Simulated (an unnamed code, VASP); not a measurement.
## Si6HC7 in VASP and in the unnamed code

```
C Si H
1.0
     6.15000    0.00000    0.00000
    -3.07500    5.32606    0.00000
     0.00000    0.00000   23.64914
C Si H
14 12 2
Direct
  0.50000 0.00000 0.33828
  0.50000 0.50000 0.33828
  0.00000 0.00000 0.33828
  0.00000 0.50000 0.33828
  0.66667 0.83333 0.44444
  0.66667 0.33333 0.44444
  0.16667 0.83333 0.44444
  0.16667 0.33333 0.44444
  0.84533 0.67275 0.55895
  0.83159 0.16587 0.54756
  0.33273 0.66627 0.55175
  0.33275 0.16665 0.55175
  0.02763 0.15321 0.65338
  0.02754 0.37444 0.65334
  0.16667 0.83333 0.36482
  0.16667 0.33333 0.36482
  0.66667 0.83333 0.36482
  0.66667 0.33333 0.36482
  0.33441 0.66714 0.46887
  0.33441 0.16730 0.46889
  0.83444 0.66722 0.47046
  0.83202 0.16602 0.46842
  0.50391 0.50205 0.56550
  0.50090 0.00053 0.57360
  0.00113 0.48599 0.57970
  0.00115 0.01533 0.57971
  0.06698 0.08311 0.69239
  0.06689 0.48417 0.69230
```

Alike in both runs: task single point; functional PBE; dispersion D3(BJ); k mesh 3 × 3 × 1; occupations gaussian, width 0.05 eV; no spin polarisation.

|  | VASP | unnamed code |
| --- | --- | --- |
| version | VASP 6.6.1 | unnamed code |
| potentials or method | VASP PAW PBE potentials, release 64 (C, Si, H) | scalar-relativistic, plane waves, PAW |
| plane-wave cutoff (eV) | 520 | 420 |
| valence electrons in the cell | 106 | 106 |

```csv
,VASP,unnamed code,unnamed code less VASP
gap on the k mesh at the Fermi level (eV),none,none,-
rms of the force components (eV/Å),0.869,0.869,+0.0002
"work function, face that differs most (eV)",6.71,6.71,+0.004
```

A gap of «none» marks a metal or a gap that the smearing closes.

The k mesh is coarse, so the values compare programs but aren't converged.

How long it took:

- unnamed code: 28 s of wall time on 2 threads of an Arm Neoverse V1, started by `dft run input.yaml --threads 2 --pin off --max-ram 5120MiB --backend cpu --events-out ev --progress --plain --runs-dir out`.

Each run was timed once on a shared host, so it is rough. A time includes anything else that the run computed. The unnamed code was a development build.
